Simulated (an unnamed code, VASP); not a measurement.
Te2As in VASP and in the unnamed code

```xyz
3
Lattice="4.2520 0.0000 0.0000 -2.1260 3.6824 0.0000 0.0000 0.0000 5.4528" Properties=species:S:1:pos:R:3 pbc="T T T"
Te    0.0000    2.4549    1.6428
Te    2.1260    1.2275    3.8100
As    0.0000    0.0000    0.0000
```

Change from the starting cell: species swapped into the PtO2 type (P-3m1, No. 164).

Alike in both runs: functional PBE; k mesh 5 × 5 × 4; occupations gaussian, width 0.2 eV; no spin polarisation.

The unnamed code relaxed the structure, and its values are those at the end. VASP's run is a single point on that final structure, the one shown.

|  | VASP | unnamed code |
| --- | --- | --- |
| version | VASP 6.6.1 | unnamed code |
| potentials or method | VASP PAW PBE potentials, release 64 (Te, As), cutoff 500 eV | scalar-relativistic, plane waves, PAW |
| valence electrons in the cell | 17 | 47 |

|  | VASP | unnamed code | unnamed code less VASP |
| --- | --- | --- | --- |
| gap on the k mesh at the Fermi level (eV) | none | none | - |
| pressure (GPa) | 0.0 | 0.0 | +0.01 |
| rms of the force components (eV/Å) | 0.001 | 0.004 | +0.0030 |

A gap of «none» marks a metal or a gap that the smearing closes. The functional is the same, so the differences come from potentials, cutoffs and numerics. VASP's potentials hold 17 valence electrons a cell and the unnamed code's 47, so a difference there can come from the potentials and not from the codes.

Spin-orbit coupling is off throughout.

How long it took:

- unnamed code: 22 s of wall time on 1 thread of an Intel Xeon at 2.7 GHz, started by `dft run input.yaml --threads 1 --pin off --max-ram 2560MiB --backend cpu --events-out ev --progress --plain --runs-dir out`.

Each run was timed once on a host shared with other jobs, which can slow it. The unnamed code's time covers its whole relaxation, of 6 steps. The unnamed code was a development build.
